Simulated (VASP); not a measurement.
# Sr (Fm-3m) in VASP: a series of runs

Runs on Sr. Level: LDA. Tasks: relaxation of cell and atoms, single point.

All numbers are computed with VASP 6.6.1; they aren't measurements. Logs are shortened: lines on timing, memory, paths and dates and some standing lists are left out, and cuts for length are marked.

### 1 The cell of the first run

Symmetry: Fm-3m, No. 225, cubic system. Conventional cell: a = 5.806 Å, b = 5.806 Å, c = 5.806 Å, α = 90.00°, β = 90.00°, γ = 90.00°. Sr (site symmetry m-3m) has 12 Sr at 4.11 Å within 5.4 Å.

### 2 Relaxation of cell and atoms, LDA

Input file INCAR:

```
SYSTEM = Sr
ALGO = Normal
EDIFF = 1E-7
EDIFFG = -0.005
ENCUT = 500
GGA = CA
GGA_COMPAT = .False.
IBRION = 2
ISIF = 3
ISMEAR = -1
LASPH = .True.
LCHARG = .False.
LREAL = .False.
LWAVE = .False.
NELM = 120
NELMIN = 4
NSW = 60
PREC = Accurate
SIGMA = 0.05
```

Input file KPOINTS:

```
k-points
0
Gamma
  12 12 12
  0 0 0
```

Input file POSCAR:

```
Sr
1.0
    0.0000000000      2.9028904989      2.9028904989
    2.9028904989      0.0000000000      2.9028904989
    2.9028904989      2.9028904989      0.0000000000
Sr
1
Direct
    0.0000000000      0.0000000000      0.0000000000
```

Potentials or basis: VASP PAW LDA potentials, release 64 (Sr_sv).

Started as:

```console
> cat potpaw_LDA.64/Sr_sv/POTCAR > POTCAR
> mpirun -np 1 vasp_std > vasp.out
```

OUTCAR:

```text
SYSTEM = Sr
   EDIFF = 1E-7
   EDIFFG = -0.005
   ENCUT = 500
   GGA = CA
   IBRION = 2
   ISIF = 3
   ISMEAR = -1
   LASPH = .True.
   LREAL = .False.
   NELM = 120
   NELMIN = 4
   NSW = 60
   PREC = Accurate

 ion  position               nearest neighbor table
   1  0.000  0.000  0.000-

  LATTYP: Found a face centered cubic cell.
 ALAT       =     5.8057809978

  Lattice vectors:

 A1 = (   0.0000000000,   2.9028904989,   2.9028904989)
 A2 = (   2.9028904989,   0.0000000000,   2.9028904989)
 A3 = (   2.9028904989,   2.9028904989,   0.0000000000)

Analysis of symmetry for initial positions (statically):
=====================================================================
 Subroutine PRICEL returns:
 Original cell was already a primitive cell.

 Routine SETGRP: Setting up the symmetry group for a
 face centered cubic supercell.

 Subroutine GETGRP returns: Found 48 space group operations
 (whereof 48 operations were pure point group operations)
 out of a pool of 48 trial point group operations.

The static configuration has the point symmetry O_h .

Analysis of symmetry for dynamics (positions and initial velocities):
=====================================================================
 Subroutine PRICEL returns:
 Original cell was already a primitive cell.

 Routine SETGRP: Setting up the symmetry group for a
 face centered cubic supercell.

 Subroutine GETGRP returns: Found 48 space group operations
 (whereof 48 operations were pure point group operations)
 out of a pool of 48 trial point group operations.

The dynamic configuration has the point symmetry O_h .

 Subroutine INISYM returns: Found 48 space group operations
 (whereof 48 operations are pure point group operations),
 and found     1 'primitive' translations

----------------------------------------------------------------------------------------

                                     Primitive cell

  volume of cell :      48.9240

  direct lattice vectors                    reciprocal lattice vectors
     0.000000000  2.902890499  2.902890499    -0.172242115  0.172242115  0.172242115
     2.902890499  0.000000000  2.902890499     0.172242115 -0.172242115  0.172242115
     2.902890499  2.902890499  0.000000000     0.172242115  0.172242115 -0.172242115

  length of vectors
     4.105307114  4.105307114  4.105307114     0.298332095  0.298332095  0.298332095

[... 94 lines left out ...]
   EFERMI_NEDOS =   21; number of points for ismear=-14 and -15
   IALGO  =     38    algorithm
   IMIX   =      4    mixing-type and parameters
     AMIX     =   0.40;   BMIX     =  1.00
     AMIX_MAG =   1.60;   BMIX_MAG =  1.00
  volume/ion in A,a.u.               =      48.92       330.16
  Fermi-wavevector in a.u.,A,eV,Ry     =   0.964349  1.822355 12.652993  0.929969
  Thomas-Fermi vector in A             =   2.093973
   LORBIT       =      0    0 simple, 1 ext, 2 COOP (PROOUT), +10 PAW based schemes
   GGA     = CA    functional components
   LHFCALC =     F    Hartree Fock is set to
   AEXX    =    0.0000 exact exchange contribution
   IVDW    =     0    specifies the selected vdW correction
   LEPSILON=     F    determine dielectric tensor
   LRPA    =     F    only Hartree local field effects (RPA)
 conjugate gradient relaxation of ions
 non-spin polarized calculation
  energy-cutoff  :      500.00
  volume of cell :       48.92
 maximum number of plane-waves:      1258
 NGX is ok and might be reduce to    30

--------------------------------------- Ionic step        1  -------------------------------------------

 number of electron      10.0000000 magnetization

 Free energy of the ion-electron system (eV)
  ---------------------------------------------------
  ext. energy  EPLUGINS =         0.00000000
  ---------------------------------------------------
  free energy    TOTEN  =        -1.90069368 eV

  energy without entropy =       -1.89252116  energy(sigma->0) =       -1.89660742

------------------------ aborting loop because EDIFF is reached ----------------------------------------

  FORCE on cell =-STRESS in cart. coord.  units (eV):
  Direction    XX          YY          ZZ          XY          YZ          ZX
  --------------------------------------------------------------------------------------
  -------------------------------------------------------------------------------------
  Total       -0.0254536     -0.0254536     -0.0254536      0.0000000     -0.0000000     -0.0000000
  in kB       -0.8335610     -0.8335610     -0.8335610      0.0000000     -0.0000000     -0.0000000
  external PRESSURE =      -0.8335610 kB  Pullay stress =       0.0000000 kB
[... 57 lines left out ...]
--------------------------------------- Ionic step        3  -------------------------------------------

 number of electron      10.0000000 magnetization

 Free energy of the ion-electron system (eV)
  ---------------------------------------------------
  ext. energy  EPLUGINS =         0.00000000
  ---------------------------------------------------
  free energy    TOTEN  =        -1.90077232 eV

  energy without entropy =       -1.89265702  energy(sigma->0) =       -1.89671467

 E-fermi :   1.8765     XC(G=0):  -7.9519

 val. band max:        1.8524154439   @ k =  -0.3333   0.3333   0.1667
 cond. band min:       1.9047386145   @ k =  -0.3333   0.3333   0.1667
 fundamental gap:      0.0523231706
 Fermi energy:         1.8765349849

 k-point     1 :       0.0000    0.0000    0.0000
  band No.  band energies     occupation
      1     -34.3714      2.00000
      2     -16.3243      2.00000
      3     -16.3243      2.00000
      4     -16.3243      2.00000
      5      -1.9875      2.00000
      6       4.2269      0.00000
      7       4.2269      0.00000
      8       4.2269      0.00000
      9       5.8916      0.00000
[... 265 lines left out ...]
 k-point    24 :      -0.4167    0.1667    0.0000
  band No.  band energies     occupation
      1     -34.3431      2.00000
      2     -16.6053      2.00000
      3     -16.4221      2.00000
      4     -16.3770      2.00000
      5       1.0359      2.00000
      6       2.0885      0.02841
      7       3.4501      0.00000
      8       4.4340      0.00000
      9       6.7429      0.00000

 [... further k-points ...]

------------------------ aborting loop because EDIFF is reached ----------------------------------------

  FORCE on cell =-STRESS in cart. coord.  units (eV):
  Direction    XX          YY          ZZ          XY          YZ          ZX
  --------------------------------------------------------------------------------------
  -------------------------------------------------------------------------------------
  Total       -0.0004186     -0.0004186     -0.0004186     -0.0000000     -0.0000000      0.0000000
  in kB       -0.0137906     -0.0137906     -0.0137906     -0.0000000     -0.0000000      0.0000000
  external PRESSURE =      -0.0137906 kB  Pullay stress =       0.0000000 kB
[... 16 lines left out ...]
  FREE ENERGIE OF THE ION-ELECTRON SYSTEM (eV)
  ---------------------------------------------------
  free  energy   TOTEN  =        -1.9007723246 eV

  energy  without entropy=       -1.8926570214  energy(sigma->0) =       -1.89671467

 reached required accuracy - stopping structural energy minimisation
```

CONTCAR:

```text
Sr
   1.00000000000000
    -0.0000000000000000    2.8970590079497693    2.8970590079497693
     2.8970590079497693    0.0000000000000000    2.8970590079497693
     2.8970590079497693    2.8970590079497693    0.0000000000000000
  Sr
     1
Direct
     0.0000000000000000    0.0000000000000000    0.0000000000000000

  0.00000000E+00  0.00000000E+00  0.00000000E+00
```

Run time: 60 s. Hardware: 1 thread of Intel Xeon 8481C, shared host; peak memory 0.17 GiB.

What came out:

```yaml
Free_energy: -1.9008 eV
Relaxed_volume: 48.63 Å³/atom
Relaxed_cell: a = 4.097 Å, b = 4.097 Å, c = 4.097 Å, α = 60.00°, β = 60.00°, γ = 60.00°
Space_group_after_relaxing_to_0.1_Å: Fm-3m (No. 225)
Energy_gained_by_relaxing: 0.1 meV/atom
Ionic_steps: 3
Pressure_after_relaxing: 0.0 GPa
```

Final structure:
```
Sr
1.0
     0.00000    2.89706    2.89706
     2.89706    0.00000    2.89706
     2.89706    2.89706    0.00000
Sr
1
Direct
  0.00000 0.00000 0.00000
```

### 3 Single point, LDA (24.08 Å³/atom)

This run uses another cell than the first one, of 24.08 Å³/atom.

Input file INCAR:

```
  PREC = Accurate
  ENCUT = 500
  EDIFF = 1E-6
  ISMEAR = -1
  SIGMA = 0.05
  LREAL = False
  LASPH = True
  NELM = 120
  ALGO = Normal
  ISIF = 2
  LWAVE = False
  LCHARG = False
  GGA = CA
  NBANDS = 11
  GGA_COMPAT = False
```

Input file KPOINTS:

```
Automatic mesh
0
Gamma
  14 14 14
```

Input file POSCAR:

```
Sr
1.0
    0.0000000000      2.2918305101      2.2918305101
    2.2918305101      0.0000000000      2.2918305101
    2.2918305101      2.2918305101      0.0000000000
Sr
1
Direct
    0.0000000000      0.0000000000      0.0000000000
```

Potentials or basis: VASP PAW LDA potentials, release 64 (Sr_sv).

Started as:

```console
> cat potpaw_LDA.64/Sr_sv/POTCAR > POTCAR
> mpirun -np 1 vasp_std > vasp.out
```

OUTCAR:

```text
PREC = Accurate
   ENCUT = 500
   EDIFF = 1E-6
   ISMEAR = -1
   LREAL = False
   LASPH = True
   NELM = 120
   ISIF = 2
   GGA = CA

 ion  position               nearest neighbor table
   1  0.000  0.000  0.000-

  LATTYP: Found a face centered cubic cell.
 ALAT       =     4.5836610202

  Lattice vectors:

 A1 = (   0.0000000000,   2.2918305101,   2.2918305101)
 A2 = (   2.2918305101,   0.0000000000,   2.2918305101)
[... 512 lines left out ...]
      9      10.7364      0.00000
     10      12.7602      0.00000
     11      17.7362      0.00000

 [... further k-points ...]

------------------------ aborting loop because EDIFF is reached ----------------------------------------

  FORCE on cell =-STRESS in cart. coord.  units (eV):
  Direction    XX          YY          ZZ          XY          YZ          ZX
  --------------------------------------------------------------------------------------
  -------------------------------------------------------------------------------------
  Total        3.7917699      3.7917699      3.7917699     -0.0000000      0.0000000     -0.0000000
  in kB      252.3335941    252.3335941    252.3335941     -0.0000000      0.0000000     -0.0000000
  external PRESSURE =     252.3335941 kB  Pullay stress =       0.0000000 kB

 VOLUME and BASIS-vectors are now :
 -----------------------------------------------------------------------------
  energy-cutoff  :      500.00
  volume of cell :       24.08
      direct lattice vectors                 reciprocal lattice vectors
     0.000000000  2.291830510  2.291830510    -0.218166220  0.218166220  0.218166220
     2.291830510  0.000000000  2.291830510     0.218166220 -0.218166220  0.218166220
     2.291830510  2.291830510  0.000000000     0.218166220  0.218166220 -0.218166220

 POSITION                                       TOTAL-FORCE (eV/Angst)
 -----------------------------------------------------------------------------------
      0.00000      0.00000      0.00000        -0.000000      0.000000      0.000000
 -----------------------------------------------------------------------------------
    total drift:                                0.000000      0.000000     -0.000000

  FREE ENERGIE OF THE ION-ELECTRON SYSTEM (eV)
  ---------------------------------------------------
  free  energy   TOTEN  =        -0.6379993610 eV

  energy  without entropy=       -0.6293948726  energy(sigma->0) =       -0.63369712
```

It took 11 s on 1 thread of Intel Xeon (Emerald Rapids), shared host; peak memory 0.14 GiB.

Results:

```yaml
Free_energy: -0.6380 eV
Pressure: 25.2 GPa
Band_gap_on_the_k_mesh: zero (bands 5 and 6 overlap by 1.40 eV)
```

Levels at points of the mesh, in eV from the Fermi level:
```tsv
k point	band 1	band 2	band 3	band 4	band 5	band 6	band 7	band 8	band 9	band 10
(0.00, 0.00, 0.00)	-35.48	-16.39	-16.39	-16.39	-3.81	3.23	3.23	3.23	6.67	6.67
(0.50, 0.00, 0.00)	-35.04	-18.80	-16.67	-16.67	-1.52	2.84	2.84	3.58	9.30	9.30
(0.50, 0.50, 0.00)	-34.90	-18.60	-17.21	-17.21	-2.08	-0.93	5.85	9.37	10.14	10.14
```

Caveat: the cell stands under pressure.

The gap in the log of VASP goes by the Fermi energy; the results here count the filled bands.